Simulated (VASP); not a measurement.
The system is BaCd3Se4.

```xyz
8
Lattice="5.4738 0.0000 0.0000 0.0000 5.4738 0.0000 0.0000 0.0000 8.9838" Properties=species:S:1:pos:R:3 pbc="T T T"
Ba    2.7369    2.7369    4.4919
Cd    0.0000    2.7369    4.4919
Cd    2.7369    0.0000    4.4919
Cd    0.0000    0.0000    0.0000
Se    2.7369    2.7369    6.6058
Se    2.7369    2.7369    2.3780
Se    2.7369    2.7369    0.0000
Se    0.0000    0.0000    4.4919
```

The cell was generated, and may not be a known phase.

| Quantity | Value |
| --- | --- |
| Program | VASP 6.6.1 |
| Task | relaxation of cell and atoms |
| Functional | PBE |
| Potentials or basis | VASP PAW PBE potentials, release 64 (Ba_sv, Cd, Se) |
| Cutoff | 600 eV |
| k mesh | 2 × 2 × 2 |
| Occupations | gaussian, width 0.15 eV |
| Spin | no spin polarisation |

At the start: pressure 22.2 GPa; volume 33.65 Å³/atom.

Problem. How do energy, volume and symmetry change on relaxing?

Solution. Over 14 steps the energy falls by 1190.6 meV/atom and the volume is 54.59 Å³/atom (+62.2 %); space group P4/mmm (No. 123, to 0.1 Å) before and after.

Step by step:
| step | energy change (eV) | largest force (eV/Å) | pressure (GPa) | volume (Å³) |
| --- | --- | --- | --- | --- |
| 1 | 0.0000 | 14.7442 | 22.23 | 269.18 |
| 2 | -7.8838 | 0.4800 | 0.08 | 479.07 |
| 3 | -7.9514 | 0.3763 | 0.18 | 468.66 |
| 4 | -8.0194 | 0.2696 | 0.28 | 458.81 |
| 5 | -8.5775 | 1.1599 | 3.24 | 358.05 |
| 6 | -8.5511 | 0.9503 | 2.04 | 382.80 |
| 7 | -8.5877 | 1.1085 | 2.65 | 369.28 |
| 8 | -9.2764 | 0.4222 | 0.43 | 412.12 |
| 9 | -9.3926 | 0.1355 | -0.28 | 435.48 |
| 10 | -9.4058 | 0.0230 | -0.53 | 445.90 |
| 11 | -9.4924 | 0.5604 | 0.06 | 437.98 |
| 12 | -9.4927 | 0.5271 | 0.03 | 438.42 |
| 13 | -9.5144 | 0.3044 | -0.02 | 437.70 |
| 14 | -9.5247 | 0.0058 | -0.08 | 436.73 |

Final structure:
```xyz
8
Lattice="6.3385 0.0000 0.0000 0.0000 6.3385 0.0000 0.0000 0.0000 10.8703" Properties=species:S:1:pos:R:3 pbc="T T T"
Ba    3.1693    3.1693    5.4351
Cd    0.0000    3.1693    5.4351
Cd    3.1693    0.0000    5.4351
Cd    0.0000    0.0000    0.0000
Se    3.1693    3.1693    8.4473
Se    3.1693    3.1693    2.4229
Se    3.1693    3.1693    0.0000
Se    0.0000    0.0000    5.4351
```

Caveat: the k points lie up to 0.50 Å⁻¹ apart in the final cell; the volume moved by over 15 % at a fixed basis, so the end points are rough.

The PBE cell relaxation behind this (8 atoms in its input) took 37 min on one MPI rank of Intel Xeon 8259CL. Command: `mpirun -np 1 vasp_std > vasp.out`. The host was shared with other jobs, which can slow a run.
